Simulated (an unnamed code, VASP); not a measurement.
## ZrC2: VASP beside the unnamed code

INCAR

```
  PREC = Accurate
  ENCUT = 600
  EDIFF = 1E-6
  ISMEAR = 0
  SIGMA = 0.1
  LREAL = False
  LASPH = True
  NELM = 100
  ALGO = Normal
  ISIF = 3
  LWAVE = False
  LCHARG = False
  GGA = PE
  IBRION = 2
  NSW = 90
  EDIFFG = -0.04
```

KPOINTS

```
Automatic mesh
0
Gamma
  6 6 4
```

POSCAR

```
ZrC2
1.0
    3.3755395700      0.0000000000      0.0000000000
   -1.6877697800      2.9233030200      0.0000000000
    0.0000000000      0.0000000000      5.2320863300
Zr C
1 2
Direct
    0.0000000000      0.0000000000      0.0000000000
    0.3333333300      0.6666666700      0.2500000000
    0.6666666700      0.3333333300      0.7500000000
```

Input for the unnamed code:

```yaml
crystal:
  lattice:
    - [3.37553957, 0.0, 0.0]
    - [-1.68776978, 2.92330302, 0.0]
    - [0.0, 0.0, 5.23208633]
  atoms:
    - { symbol: Zr, position: [0.0, 0.0, 0.0] }
    - { symbol: C, position: [0.33333333, 0.66666667, 0.25] }
    - { symbol: C, position: [0.66666667, 0.33333333, 0.75] }
basis:
  ecutwfc: 420
kpoints:
  mp_grid: { grid: [6, 6, 4] }
hamiltonian:
  xc: pbe
scf:
  occupations: { method: gaussian, width: 0.1 }
  lower_state_search: "off"
output:
  forces: true
  stress: true
  eigenvalues: true
relax:
  adjacent_minimum: "off"
  f_tol: 0.04
  max_steps: 70
  cell: { stress_tol: 0.4 }
```

Change from the starting cell: ordered vacancies on the cation sites of nickel arsenide (P-3m1, No. 164).

Alike in both runs: task relaxation of cell and atoms; functional PBE; k mesh 6 × 6 × 4; occupations gaussian, width 0.1 eV; no spin polarisation.

```csv
,VASP,unnamed code
version,VASP 6.6.1,unnamed code
potentials or method,"VASP PAW PBE potentials, release 64 (Zr_sv, C), cutoff 600 eV","scalar-relativistic, plane waves, PAW"
valence electrons in the cell,20,20
```

|  | VASP | unnamed code | unnamed code less VASP |
| --- | --- | --- | --- |
| gap on the k mesh at the Fermi level, each at its own relaxed structure (eV) | none | none | - |
| relaxed volume (Å³/atom) | 9.50 | 9.50 | +0.003 |
| relaxed length of the cell vector where the two differ most in proportion (Å) | 3.422 | 3.423 | +0.0013 |

A gap of «none» marks a metal or a gap that the smearing closes.

Noted on VASP's run: the volume moved by over 15 %.

Cost of the runs:

- unnamed code: 23 s of wall time on 1 thread of an Intel Xeon Platinum 8375C (Ice Lake), started by `dft run input.yaml --threads 1 --pin off --max-ram 2048MiB --backend cpu --events-out ev --progress --plain --runs-dir out`.

Each run was timed once on a shared host, so it is rough. The unnamed code's time covers its whole relaxation, of 20 steps. The unnamed code was a development build.
